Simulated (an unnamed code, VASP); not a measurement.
## Two plane-wave programs on PbSe

```
CELL_PARAMETERS angstrom
0.00000 3.06065 3.06065
3.06065 0.00000 3.06065
3.06065 3.06065 0.00000
ATOMIC_POSITIONS crystal
Pb 0.95536 0.04464 0.00442
Se 0.51898 0.47112 0.51868
```

Change from the starting cell: atoms moved at random, drawn with an rms of 0.15 Å.

Alike in both runs: functional r2SCAN; k mesh 8 × 8 × 8; occupations tetrahedron; no spin polarisation.

```csv
,VASP,unnamed code
version,VASP 6.6.1,unnamed code
potentials or method,"VASP PAW PBE potentials, release 64 (Pb_d, Se)",unnamed-code PAW
plane-wave cutoff (eV),550,500
valence electrons in the cell,20,30
task,single point,density of states
```

```tsv
	VASP	unnamed code	unnamed code less VASP
gap on the k mesh at the Fermi level (eV)	0.72	0.71	-0.004
least direct gap on the mesh (eV)	0.72	0.71	-0.004
pressure (GPa)	2.9	2.9	-0.05
traceless stress, the component that is largest in VASP (GPa)	-1.23	-1.21	+0.016
rms of the force components (eV/Å)	0.242	0.236	-0.0063
```

VASP's potentials were made for PBE, not for r2SCAN. Atom by atom the forces differ by 0.006 eV/Å (rms over components). With one functional, cell and mesh, what is left measures potentials, basis and numerics. VASP's potentials hold 20 valence electrons a cell and the unnamed code's 30, so a difference there can come from the potentials and not from the codes.

Neither program's run includes spin-orbit coupling.

How long it took:

- unnamed code: 91 s of wall time on 1 thread of an Intel Xeon at 2.3 GHz, started by `dft run input.yaml --threads 1 --pin off --max-ram 3584MiB --backend cpu --events-out ev --progress --plain --runs-dir out`.

Each time is that of a single run on a shared host, so it is rough. A run may also have computed things that aren't shown. The unnamed code was a development build.
